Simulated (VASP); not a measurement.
# YSi2 (P1) in VASP: further runs, part 2 of 2

VASP 6.6.1. The steps go on from the part before.

## 3. Single point, LDA

Contents of INCAR:

```
PREC     = Accurate       # precision mode
ENCUT    = 520            # plane-wave cutoff, eV
EDIFF    = 1E-6           # SCF threshold, eV
ISMEAR   = 1              # smearing method
SIGMA    = 0.1            # smearing width, eV
LREAL    = F              # projectors in reciprocal space
LASPH    = T              # aspherical terms in the spheres
NELM     = 80             # most SCF steps
ALGO     = Normal         # electronic algorithm
ISIF     = 2              # what is computed and relaxed
LWAVE    = F              # write WAVECAR
LCHARG   = T              # write CHGCAR
LELF     = T              # ELF
LVHAR    = T            
NBANDS   = 16             # bands
```

Contents of KPOINTS:

```
Automatic mesh
0
Gamma
  6 6 5
```

Contents of POSCAR:

```
YSi2
1.0
    3.8500000000      0.0000000000      0.0000000000
   -1.9250000000      3.3342000000      0.0000000000
    0.0000000000      0.0000000000      4.1400000000
Y Si
1 2
Direct
    0.9952300000      0.9995800000      0.9999400000
    0.3346200000      0.6846300000      0.5167761836
    0.6585000000      0.3270400000      0.4952000000
```

Potentials or basis: VASP PAW LDA potentials, release 64 (Y_sv, Si).

On the command line:

```sh
$ cat potpaw_LDA.64/Y_sv/POTCAR potpaw_LDA.64/Si/POTCAR > POTCAR
$ mpirun -np 1 vasp_std > vasp.out
```

OUTCAR:

```text
PREC = Accurate
   ENCUT = 520
   EDIFF = 1E-6
   ISMEAR = 1
   LREAL = F
   LASPH = T
   NELM = 80
   ISIF = 2

 ion  position               nearest neighbor table
   1  0.995  1.000  1.000-   2 2.96   2 2.98   3 3.02   3 3.02   2 3.04   3 3.04   3 3.04   3 3.04
                             2 3.06   3 3.07   2 3.07   2 3.13
   2  0.335  0.685  0.517-   3 2.14   3 2.26   3 2.27   1 2.96   1 2.98   1 3.04   1 3.06   1 3.07
                             1 3.13
   3  0.658  0.327  0.495-   2 2.14   2 2.26   2 2.27   1 3.02   1 3.02   1 3.04   1 3.04   1 3.04
                             1 3.07

  LATTYP: Found a hexagonal cell.
 ALAT       =     3.8500000000
 C/A-ratio  =     1.0753246753

  Lattice vectors:

 A1 = (   3.8500000000,   0.0000000000,   0.0000000000)
 A2 = (  -1.9250000000,   3.3342000000,   0.0000000000)
 A3 = (   0.0000000000,   0.0000000000,   4.1400000000)

Analysis of symmetry for initial positions (statically):
=====================================================================
 Subroutine PRICEL returns:
 Original cell was already a primitive cell.

 Routine SETGRP: Setting up the symmetry group for a
 hexagonal supercell.

 Subroutine GETGRP returns: Found  1 space group operations
 (whereof  1 operations were pure point group operations)
 out of a pool of 24 trial point group operations.

The static configuration has the point symmetry C_1 .

Analysis of symmetry for dynamics (positions and initial velocities):
=====================================================================
 Subroutine PRICEL returns:
 Original cell was already a primitive cell.

 Routine SETGRP: Setting up the symmetry group for a
 hexagonal supercell.

 Subroutine GETGRP returns: Found  1 space group operations
 (whereof  1 operations were pure point group operations)
 out of a pool of 24 trial point group operations.

The dynamic configuration has the point symmetry C_1 .

 Subroutine INISYM returns: Found  1 space group operations
[... 119 lines left out ...]
     AMIX_MAG =   1.60;   BMIX_MAG =  1.00
  volume/ion in A,a.u.               =      17.71       119.54
  Fermi-wavevector in a.u.,A,eV,Ry     =   1.161917  2.195705 18.368562  1.350051
  Thomas-Fermi vector in A             =   2.298484
   LORBIT       =      0    0 simple, 1 ext, 2 COOP (PROOUT), +10 PAW based schemes
   GGA     = CA    functional components
   LHFCALC =     F    Hartree Fock is set to
   AEXX    =    0.0000 exact exchange contribution
   IVDW    =     0    specifies the selected vdW correction
   LEPSILON=     F    determine dielectric tensor
   LRPA    =     F    only Hartree local field effects (RPA)
 non-spin polarized calculation
 Methfessel and Paxton  Order N= 1 SIGMA  =   0.10
  energy-cutoff  :      520.00
  volume of cell :       53.14
 maximum number of plane-waves:      1443
 NGX is ok and might be reduce to    30
   NGX = 15   NGY = 15   NGZ = 15

 number of electron      19.0000000 magnetization

 Free energy of the ion-electron system (eV)
  ---------------------------------------------------
  ext. energy  EPLUGINS =         0.00000000
  ---------------------------------------------------
  free energy    TOTEN  =       -20.52910927 eV

  energy without entropy =      -20.52858964  energy(sigma->0) =      -20.52893606

 E-fermi :   7.8847     XC(G=0): -11.0161

 val. band max:        7.8367672425   @ k =   0.1667   0.0000   0.0000
 cond. band min:       7.8856199150   @ k =   0.5000   0.3333   0.2000
 fundamental gap:      0.0488526725
 Fermi energy:         7.8846707418

 k-point     1 :       0.0000    0.0000    0.0000
  band No.  band energies     occupation
      1     -34.6085      2.00000
      2     -14.8552      2.00000
      3     -14.6797      2.00000
      4     -14.6671      2.00000
      5      -5.1039      2.00000
      6       4.1764      2.00000
[... 433 lines left out ...]
      3     -14.7469      2.00000
      4     -14.6815      2.00000
      5      -4.4729      2.00000
      6       2.8844      2.00000
[... 8 lines left out ...]
     15      10.9927      0.00000
     16      11.8686      0.00000

 [... further k-points ...]

------------------------ aborting loop because EDIFF is reached ----------------------------------------

  FORCE on cell =-STRESS in cart. coord.  units (eV):
  Direction    XX          YY          ZZ          XY          YZ          ZX
  --------------------------------------------------------------------------------------
  -------------------------------------------------------------------------------------
  Total        2.1661988      4.7235915     -1.3304083      0.1276570     -0.0268239     -0.0092640
  in kB       65.3064644    142.4066261    -40.1090913      3.8485961     -0.8086868     -0.2792906
  external PRESSURE =      55.8679997 kB  Pullay stress =       0.0000000 kB

 VOLUME and BASIS-vectors are now :
 -----------------------------------------------------------------------------
  energy-cutoff  :      520.00
  volume of cell :       53.14
      direct lattice vectors                 reciprocal lattice vectors
     3.850000000  0.000000000  0.000000000     0.259740260  0.149961010  0.000000000
    -1.925000000  3.334200000  0.000000000     0.000000000  0.299922020  0.000000000
     0.000000000  0.000000000  4.140000000     0.000000000  0.000000000  0.241545894

 POSITION                                       TOTAL-FORCE (eV/Angst)
 -----------------------------------------------------------------------------------
      1.90744      3.33280      4.13975        -0.031319      0.076913      0.242351
     -0.02963      2.28269      2.13945         0.138844     -1.361182     -0.084333
      1.90567      1.09042      2.05013        -0.107526      1.284270     -0.158018
 -----------------------------------------------------------------------------------
    total drift:                                0.000006     -0.000010     -0.000139

  FREE ENERGIE OF THE ION-ELECTRON SYSTEM (eV)
  ---------------------------------------------------
  free  energy   TOTEN  =       -20.5291092671 eV

  energy  without entropy=      -20.5285896362  energy(sigma->0) =      -20.52893606
```

OSZICAR:

```text
N       E                     dE             d eps       ncg     rms          rms(c)
DAV:   1     0.475412503492E+02    0.47541E+02   -0.87983E+03  2944   0.107E+03
DAV:   2    -0.191088587321E+02   -0.66650E+02   -0.64916E+02  3848   0.206E+02
DAV:   3    -0.215796925823E+02   -0.24708E+01   -0.24452E+01  4648   0.295E+01
DAV:   4    -0.216355215791E+02   -0.55829E-01   -0.55819E-01  3736   0.428E+00
DAV:   5    -0.216367077276E+02   -0.11861E-02   -0.11861E-02  4608   0.498E-01    0.266E+01
DAV:   6    -0.206262313784E+02    0.10105E+01   -0.24175E+00  3624   0.704E+00    0.193E+01
DAV:   7    -0.205511668820E+02    0.75064E-01   -0.91896E-01  4368   0.462E+00    0.557E+00
DAV:   8    -0.205300058596E+02    0.21161E-01   -0.22293E-01  3504   0.247E+00    0.399E-01
DAV:   9    -0.205291134816E+02    0.89238E-03   -0.99147E-03  3496   0.593E-01    0.190E-01
DAV:  10    -0.205291207151E+02   -0.72335E-05   -0.37623E-04  3952   0.140E-01    0.160E-01
DAV:  11    -0.205291091752E+02    0.11540E-04   -0.10657E-04  4136   0.640E-02    0.520E-02
DAV:  12    -0.205291092671E+02   -0.91916E-07   -0.89138E-06  3320   0.246E-02
   1 F= -.20529109E+02 E0= -.20528936E+02  d E =-.519631E-03
```

Run time: 84 s. Hardware: 1 thread of Intel Xeon 8259CL, shared host; peak memory 0.23 GiB.

What came out:

```yaml
Free_energy: -20.5291 eV
Pressure: 5.6 GPa
Largest_force: 1.371 eV/Å
Band_gap_on_the_k_mesh: zero (an odd number of electrons rules out a gap without spin polarisation)
```

Forces in eV/Å, atoms in the order of the input:
```
Y   -0.031  0.077  0.242
Si   0.139 -1.361 -0.084
Si  -0.108  1.284 -0.158
```

Levels at points of the mesh, in eV from the Fermi level:
```csv
k point,band 6,band 7,band 8,band 9,band 10,band 11,band 12,band 13
"(0.00, 0.00, 0.00)",-3.71,-3.25,-3.24,-2.13,-0.13,0.78,1.35,2.26
"(0.50, 0.00, 0.00)",-9.16,-4.28,-3.51,-2.84,0.34,1.10,2.03,2.69
"(0.00, 0.50, 0.00)",-9.56,-4.11,-3.30,-2.71,-0.05,1.05,1.92,2.80
"(0.50, 0.50, 0.00)",-9.10,-4.31,-3.53,-2.86,0.41,1.10,2.06,2.68
```

Caveat: the cell stands under pressure; forces of over 1 eV/Å act on the atoms, so gaps and moduli don't describe the material at rest.

## 4. Single point, LDA

Contents of INCAR:

```
  ALGO = Normal
  EDIFF = 1E-6
  ENCUT = 520
  GGA = CA
  ISIF = 2
  ISMEAR = 1
  LASPH = True
  LCHARG = False
  LREAL = False
  LWAVE = False
  NBANDS = 16
  NELM = 100
  PREC = Accurate
  SIGMA = 0.1
```

Contents of KPOINTS:

```
k-points
0
Gamma
  6 6 5
```

POSCAR: that of step 3 with these lines changed.

```diff
@@ -9,3 +9,3 @@
     0.9952300000      0.9995800000      0.9999400000
-    0.3346200000      0.6846300000      0.5167761836
+    0.3346200000      0.6846300000      0.5148438164
     0.6585000000      0.3270400000      0.4952000000
```

On the command line:

```sh
$ cat potpaw_LDA.64/Y_sv/POTCAR potpaw_LDA.64/Si/POTCAR > POTCAR
$ mpirun -np 1 vasp_std > vasp.out
```

It took 79 s on 1 thread of Intel Xeon 8259CL, shared host; peak memory 0.22 GiB.

It converged, with:

| Quantity | Value |
| --- | --- |
| Free energy | -20.5297 eV |
| Pressure | 5.6 GPa |
| Largest force | 1.371 eV/Å |
| Band gap on the k mesh | zero (an odd number of electrons rules out a gap without spin polarisation) |

Forces in eV/Å, atoms in the order of the input:
```
Y   -0.031  0.076  0.204
Si   0.139 -1.362 -0.068
Si  -0.108  1.286 -0.136
```

Stress tensor (GPa, compression positive):
```
 6.51  0.39 -0.02
 0.39 14.28 -0.08
-0.02 -0.08 -4.05
```

Levels at points of the mesh, in eV from the Fermi level:
```tsv
k point	band 5	band 6	band 7	band 8	band 9	band 10	band 11	band 12	band 13	band 14
(0.00, 0.00, 0.00)	-12.99	-3.71	-3.25	-3.24	-2.13	-0.13	0.78	1.35	2.26	2.42
(0.50, 0.00, 0.00)	-10.32	-9.17	-4.28	-3.50	-2.84	0.34	1.10	2.03	2.69	3.51
(0.00, 0.50, 0.00)	-10.08	-9.56	-4.11	-3.30	-2.71	-0.05	1.05	1.92	2.80	3.51
(0.50, 0.50, 0.00)	-10.36	-9.10	-4.31	-3.53	-2.86	0.41	1.11	2.06	2.68	3.51
```

Caveat: the cell stands under pressure; forces of over 1 eV/Å act on the atoms, so gaps and moduli don't describe the material at rest.
